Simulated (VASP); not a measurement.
# Mo in VASP: single point with LDA

Aim: the single point of Mo with LDA.

All numbers are computed with VASP 6.6.1; they aren't measurements. Logs are shortened: lines on timing, memory, paths and dates and some standing lists are left out, and cuts for length are marked.

## Step 1: The cell of the first run

The cell holds a slab with vacuum, 2 atoms: a = 3.185 Å, b = 3.185 Å, c = 21.671 Å, α = 90.00°, β = 90.00°, γ = 120.00°.

## Step 2: Single point, LDA

File INCAR:

```
  PREC = Accurate
  ENCUT = 500
  EDIFF = 1E-6
  ISMEAR = -1
  SIGMA = 0.1
  LREAL = F
  LASPH = T
  NELM = 120
  ALGO = Normal
  ISIF = 2
  LWAVE = F
  LCHARG = T
  LELF = T
  LVHAR = T
  NBANDS = 21
  GGA_COMPAT = F
```

File KPOINTS:

```
regular mesh
0
Gamma
  8 8 1
```

File POSCAR:

```
Mo
1.0
    3.1845414600      0.0000000000      0.0000000000
   -1.5922707300      2.7578938000      0.0000000000
    0.0000000000      0.0000000000     21.6705347200
Mo
2
Direct
    0.6666666667      0.3333333333      0.1488397700
    0.3333333333      0.6666666667      0.8511602300
```

Potentials or basis: VASP PAW LDA potentials, release 64 (Mo_sv).

The run is started by

```sh
cat potpaw_LDA.64/Mo_sv/POTCAR > POTCAR
mpirun -np 1 vasp_std > vasp.out
```

OUTCAR:

```text
PREC = Accurate
   ENCUT = 500
   EDIFF = 1E-6
   ISMEAR = -1
   LREAL = F
   LASPH = T
   NELM = 120
   ISIF = 2

 ion  position               nearest neighbor table
   1  0.667  0.333  0.149-
   2  0.333  0.667  0.851-

  LATTYP: Found a hexagonal cell.
 ALAT       =     3.1845414600
 C/A-ratio  =     6.8049152420

  Lattice vectors:

 A1 = (   3.1845414600,   0.0000000000,   0.0000000000)
 A2 = (  -1.5922707300,   2.7578938000,   0.0000000000)
 A3 = (   0.0000000000,   0.0000000000,  21.6705347200)

Analysis of symmetry for initial positions (statically):
=====================================================================
 Subroutine PRICEL returns:
 Original cell was already a primitive cell.

 Routine SETGRP: Setting up the symmetry group for a
 hexagonal supercell.

 Subroutine GETGRP returns: Found 12 space group operations
 (whereof 12 operations were pure point group operations)
 out of a pool of 24 trial point group operations.

The static configuration has the point symmetry D_3d.

Analysis of symmetry for dynamics (positions and initial velocities):
=====================================================================
 Subroutine PRICEL returns:
 Original cell was already a primitive cell.

 Routine SETGRP: Setting up the symmetry group for a
 hexagonal supercell.

 Subroutine GETGRP returns: Found 12 space group operations
 (whereof 12 operations were pure point group operations)
 out of a pool of 24 trial point group operations.

The dynamic configuration has the point symmetry D_3d.

 Subroutine INISYM returns: Found 12 space group operations
 (whereof 12 operations are pure point group operations),
 and found     1 'primitive' translations

----------------------------------------------------------------------------------------

                                     Primitive cell

  volume of cell :     190.3242

  direct lattice vectors                    reciprocal lattice vectors
     3.184541460  0.000000000  0.000000000     0.314016951  0.181297772  0.000000000
    -1.592270730  2.757893800  0.000000000     0.000000000  0.362595543  0.000000000
     0.000000000  0.000000000 21.670534720     0.000000000  0.000000000  0.046145608

  length of vectors
     3.184541460  3.184541457 21.670534720     0.362595543  0.362595543  0.046145608

  position of ions in fractional coordinates (direct lattice)
     0.666666667  0.333333333  0.148839770
     0.333333333  0.666666667  0.851160230

  ion indices of the primitive-cell ions
   primitive index   ion index
                 1           1
                 2           2

----------------------------------------------------------------------------------------

 KPOINTS: regular mesh

Automatic generation of k-mesh.
 Grid dimensions read from file:
 generate k-points for:    8    8    1

 Generating k-lattice:

  Cartesian coordinates                     Fractional coordinates (reciprocal lattice)
     0.039252119  0.022662221  0.000000000     0.125000000  0.000000000  0.000000000
     0.000000000  0.045324443  0.000000000     0.000000000  0.125000000  0.000000000
     0.000000000  0.000000000  0.046145608     0.000000000  0.000000000  1.000000000

  Length of vectors
     0.045324443  0.045324443  0.046145608

  Shift w.r.t. Gamma in fractional coordinates (k-lattice)
     0.000000000  0.000000000  0.000000000

 Subroutine IBZKPT returns following result:
 ===========================================

 Found     10 irreducible k-points:

 Following reciprocal coordinates:
            Coordinates               Weight
  0.000000  0.000000  0.000000      1.000000
  0.125000  0.000000  0.000000      6.000000
  0.250000  0.000000  0.000000      6.000000
  0.375000  0.000000  0.000000      6.000000
  0.500000  0.000000  0.000000      3.000000
  0.125000  0.125000  0.000000      6.000000
  0.250000  0.125000  0.000000     12.000000
  0.375000  0.125000  0.000000     12.000000
  0.250000  0.250000  0.000000      6.000000
  0.375000  0.250000  0.000000      6.000000
   k-points           NKPTS =     10   k-points in BZ     NKDIM =     10   number of bands    NBANDS=     21
   number of dos      NEDOS =    301   number of ions     NIONS =      2
   total plane-waves  NPLWV =  92160
   dimension x,y,z NGX =    24 NGY =   24 NGZ =  160
   dimension x,y,z NGXF=    48 NGYF=   48 NGZF=  320
   ions per type =               2
   NGX,Y,Z   is equivalent  to a cutoff of  12.53, 12.53, 12.27 a.u.
   NGXF,Y,Z  is equivalent  to a cutoff of  25.06, 25.06, 24.55 a.u.
 SYSTEM =  unknown system
   PREC   = accura    normal or accurate (medium, high low for compatibility)
   ISTART =      0    job   : 0-new  1-cont  2-samecut
   ICHARG =      2    charge: 1-file 2-atom 10-const
   ISPIN  =      1    spin polarized calculation?
   LNONCOLLINEAR =      F non collinear calculations
   LSORBIT =      F    spin-orbit coupling
   LASPH  =      T    aspherical Exc in radial PAW
   ENCUT  =  500.0 eV  36.75 Ry    6.06 a.u.   5.81  5.81 39.51*2*pi/ulx,y,z
   NELM   =    120;   NELMIN=  2; NELMDL= -5     # of ELM steps
   EDIFF  = 0.1E-05   stopping-criterion for ELM
   LREAL  =      F    real-space projection
   EDIFFG = 0.1E-04   stopping-criterion for IOM
   NSW    =      0    number of steps for IOM
   IBRION =     -1    ionic relax: 0-MD 1-quasi-New 2-CG
   NFREE  =      0    steps in history (QN), initial steepest desc. (CG)
   ISIF   =      2    stress and relaxation
   ISYM   =      2    0-nonsym 1-usesym 2-fastsym
   POTIM  = 0.5000    time-step for ionic-motion
   TEBEG  =    0.0;   TEEND  =   0.0 temperature during run
   PSTRESS=    0.0 pullay stress
   NELECT =      28.0000    total number of electrons
   NUPDOWN=      -1.0000    fix difference up-down
   EMIN   =  10.00;   EMAX   =-10.00  energy-range for DOS
   EFERMI =   0.00;   METHOD = LEGACY
   ISMEAR =    -1;   SIGMA  =   0.10  broadening in eV -4-tet -1-fermi 0-gaus
   EFERMI_NEDOS =   21; number of points for ismear=-14 and -15
   IALGO  =     38    algorithm
   IMIX   =      4    mixing-type and parameters
     AMIX     =   0.40;   BMIX     =  1.00
     AMIX_MAG =   1.60;   BMIX_MAG =  1.00
  volume/ion in A,a.u.               =      95.16       642.19
  Fermi-wavevector in a.u.,A,eV,Ry     =   0.864230  1.633158 10.162110  0.746894
  Thomas-Fermi vector in A             =   1.982297
   LORBIT       =      0    0 simple, 1 ext, 2 COOP (PROOUT), +10 PAW based schemes
   GGA     = CA    functional components
   LHFCALC =     F    Hartree Fock is set to
   AEXX    =    0.0000 exact exchange contribution
   IVDW    =     0    specifies the selected vdW correction
   LEPSILON=     F    determine dielectric tensor
   LRPA    =     F    only Hartree local field effects (RPA)
 non-spin polarized calculation
  energy-cutoff  :      500.00
  volume of cell :      190.32
 maximum number of plane-waves:      4850
 NGX is ok and might be reduce to    24

 number of electron      27.9999997 magnetization

 Free energy of the ion-electron system (eV)
  ---------------------------------------------------
  ext. energy  EPLUGINS =         0.00000000
  ---------------------------------------------------
  free energy    TOTEN  =       -14.14875434 eV

  energy without entropy =      -13.92710060  energy(sigma->0) =      -14.03792747

 E-fermi :  -2.0543     XC(G=0):  -4.2841

 val. band max:       -2.0592625588   @ k =   0.3750   0.2500   0.0000
 cond. band min:      -2.0460127658   @ k =   0.2500   0.1250   0.0000
 fundamental gap:      0.0132497930
 Fermi energy:        -2.0542512615

 k-point     1 :       0.0000    0.0000    0.0000
  band No.  band energies     occupation
      1     -62.7918      2.00000
      2     -62.7918      2.00000
      3     -37.1921      2.00000
      4     -37.1921      2.00000
      5     -36.7092      2.00000
      6     -36.7092      2.00000
[... 13 lines left out ...]
     20      -0.8179      0.00001
     21      -0.8179      0.00001

 k-point     2 :       0.1250    0.0000    0.0000
  band No.  band energies     occupation
      1     -62.7870      2.00000
      2     -62.7870      2.00000
      3     -37.1865      2.00000
      4     -37.1865      2.00000
      5     -36.7536      2.00000
      6     -36.7536      2.00000
[... 13 lines left out ...]
     20      -0.8899      0.00002
     21       0.0347      0.00000

 k-point     3 :       0.2500    0.0000    0.0000
  band No.  band energies     occupation
      1     -62.7756      2.00000
      2     -62.7756      2.00000
      3     -37.1729      2.00000
      4     -37.1729      2.00000
      5     -36.8598      2.00000
      6     -36.8598      2.00000
[... 13 lines left out ...]
     20      -1.0423      0.00008
     21       1.1850      0.00000

 k-point     4 :       0.3750    0.0000    0.0000
  band No.  band energies     occupation
      1     -62.7642      2.00000
      2     -62.7642      2.00000
      3     -37.1594      2.00000
      4     -37.1594      2.00000
      5     -36.9644      2.00000
      6     -36.9644      2.00000
[... 13 lines left out ...]
     20      -0.0643      0.00000
     21       2.6184      0.00000

 k-point     5 :       0.5000    0.0000    0.0000
  band No.  band energies     occupation
      1     -62.7594      2.00000
      2     -62.7594      2.00000
      3     -37.1537      2.00000
      4     -37.1537      2.00000
      5     -37.0073      2.00000
      6     -37.0073      2.00000
[... 13 lines left out ...]
     20       0.4270      0.00000
     21       3.7354      0.00000

 k-point     6 :       0.1250    0.1250    0.0000
  band No.  band energies     occupation
      1     -62.7790      2.00000
      2     -62.7790      2.00000
      3     -37.1769      2.00000
      4     -37.1769      2.00000
      5     -36.8239      2.00000
      6     -36.8239      2.00000
[... 13 lines left out ...]
     20      -1.0651      0.00010
     21       0.8732      0.00000

 k-point     7 :       0.2500    0.1250    0.0000
  band No.  band energies     occupation
      1     -62.7675      2.00000
      2     -62.7675      2.00000
      3     -37.1634      2.00000
      4     -37.1634      2.00000
      5     -36.9184      2.00000
      6     -36.9184      2.00000
[... 13 lines left out ...]
     20      -0.0259      0.00000
     21       2.1588      0.00000

 k-point     8 :       0.3750    0.1250    0.0000
  band No.  band energies     occupation
      1     -62.7594      2.00000
      2     -62.7594      2.00000
      3     -37.1538      2.00000
      4     -37.1538      2.00000
      5     -36.9840      2.00000
      6     -36.9840      2.00000
[... 13 lines left out ...]
     20       1.3992      0.00000
     21       3.7080      0.00000

 k-point     9 :       0.2500    0.2500    0.0000
  band No.  band energies     occupation
      1     -62.7594      2.00000
      2     -62.7594      2.00000
      3     -37.1538      2.00000
      4     -37.1538      2.00000
      5     -36.9517      2.00000
      6     -36.9517      2.00000
[... 13 lines left out ...]
     20       1.6853      0.00000
     21       3.6608      0.00000

 k-point    10 :       0.3750    0.2500    0.0000
  band No.  band energies     occupation
      1     -62.7560      2.00000
      2     -62.7560      2.00000
      3     -37.1498      2.00000
      4     -37.1498      2.00000
      5     -36.9543      2.00000
      6     -36.9543      2.00000
[... 13 lines left out ...]
     20       3.4567      0.00000
     21       3.7228      0.00000

------------------------ aborting loop because EDIFF is reached ----------------------------------------

  FORCE on cell =-STRESS in cart. coord.  units (eV):
  Direction    XX          YY          ZZ          XY          YZ          ZX
  --------------------------------------------------------------------------------------
  -------------------------------------------------------------------------------------
  Total      -16.9648903    -16.9648902     -0.1326418      0.0000000     -0.0000000      0.0000000
  in kB     -142.8129414   -142.8129410     -1.1165985      0.0000000     -0.0000000      0.0000000
  external PRESSURE =     -95.5808270 kB  Pullay stress =       0.0000000 kB

 VOLUME and BASIS-vectors are now :
 -----------------------------------------------------------------------------
  energy-cutoff  :      500.00
  volume of cell :      190.32
      direct lattice vectors                 reciprocal lattice vectors
     3.184541460  0.000000000  0.000000000     0.314016951  0.181297772  0.000000000
    -1.592270730  2.757893800  0.000000000     0.000000000  0.362595543  0.000000000
     0.000000000  0.000000000 21.670534720     0.000000000  0.000000000  0.046145608

 POSITION                                       TOTAL-FORCE (eV/Angst)
 -----------------------------------------------------------------------------------
      1.59227      0.91930      3.22544        -0.000000     -0.000000     -0.019023
     -0.00000      1.83860     18.44510         0.000000      0.000000      0.019023
 -----------------------------------------------------------------------------------
    total drift:                                0.000000      0.000000      0.000000

  FREE ENERGIE OF THE ION-ELECTRON SYSTEM (eV)
  ---------------------------------------------------
  free  energy   TOTEN  =       -14.1487543366 eV

  energy  without entropy=      -13.9271006008  energy(sigma->0) =      -14.03792747
```

It took 70 s on 1 thread of Intel Xeon 8259CL, shared host; peak memory 0.22 GiB.

Results:

```
Free energy            : -14.1488 eV
Largest force          : 0.019 eV/Å
Band gap on the k mesh : zero (bands 14 and 15 overlap by 0.68 eV)
```

Forces on the atoms (eV/Å):
```
Mo   0.000  0.000 -0.019
Mo   0.000  0.000  0.019
```

Caveat: there is no dipole correction, which matters where the two faces differ.
